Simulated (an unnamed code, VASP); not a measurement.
**Cd3TeO2 in VASP and in the unnamed code**

```xyz
6
Lattice="6.3657 0.0000 0.0000 -3.1829 5.5129 0.0000 0.0000 0.0000 3.1423" Properties=species:S:1:pos:R:3 pbc="T T T"
Cd   -1.5914    2.7564    1.5712
Cd    3.1829    0.0000    1.5712
Cd    1.5914    2.7564    1.5712
Te    0.0000    0.0000    0.0000
O     3.1829    1.8376    0.0000
O     0.0000    3.6752    0.0000
```

Change from the starting cell: species swapped into the PrB2Ru3 type (P6/mmm, No. 191).

Alike in both runs: functional PBE; k mesh 6 × 6 × 12; occupations gaussian, width 0.1 eV; no spin polarisation.

The unnamed code relaxed the structure, and its values are those at the end. VASP's run is a single point on that final structure, the one shown.

```csv
,VASP,unnamed code
version,VASP 6.6.1,unnamed code
potentials or method,"VASP PAW PBE potentials, release 64 (Cd, Te, O)","scalar-relativistic, plane waves, PAW"
plane-wave cutoff (eV),520,420
valence electrons in the cell,54,88
```

|  | VASP | unnamed code | unnamed code less VASP |
| --- | --- | --- | --- |
| gap on the k mesh at the Fermi level (eV) | none | none | - |
| pressure (GPa) | 0.5 | 0.0 | -0.53 |

A gap of «none» marks a metal or a gap that the smearing closes. With one functional, cell and mesh, what is left measures potentials, basis and numerics. VASP's potentials hold 54 valence electrons a cell and the unnamed code's 88, so a difference there can come from the potentials and not from the codes.

Neither program's run includes spin-orbit coupling.

Time and hardware:

|  | VASP | unnamed code |
| --- | --- | --- |
| wall time | not given | 47 s |
| run on | 1 core | 1 thread |
| processor | Intel Xeon Platinum 8259CL (Skylake/Cascade Lake) | AMD EPYC 9R45 (Zen 5) |
| launch command | `mpirun -np 1 vasp_std > vasp.out` | `dft run input.yaml --threads 1 --pin off --max-ram 2560MiB --backend cpu --events-out ev --progress --plain --runs-dir out` |

Each run was timed once on a host shared with other jobs, which can slow it. The unnamed code's time covers its whole relaxation, of 7 steps. The unnamed code was a development build. These times show the scale of the cost.
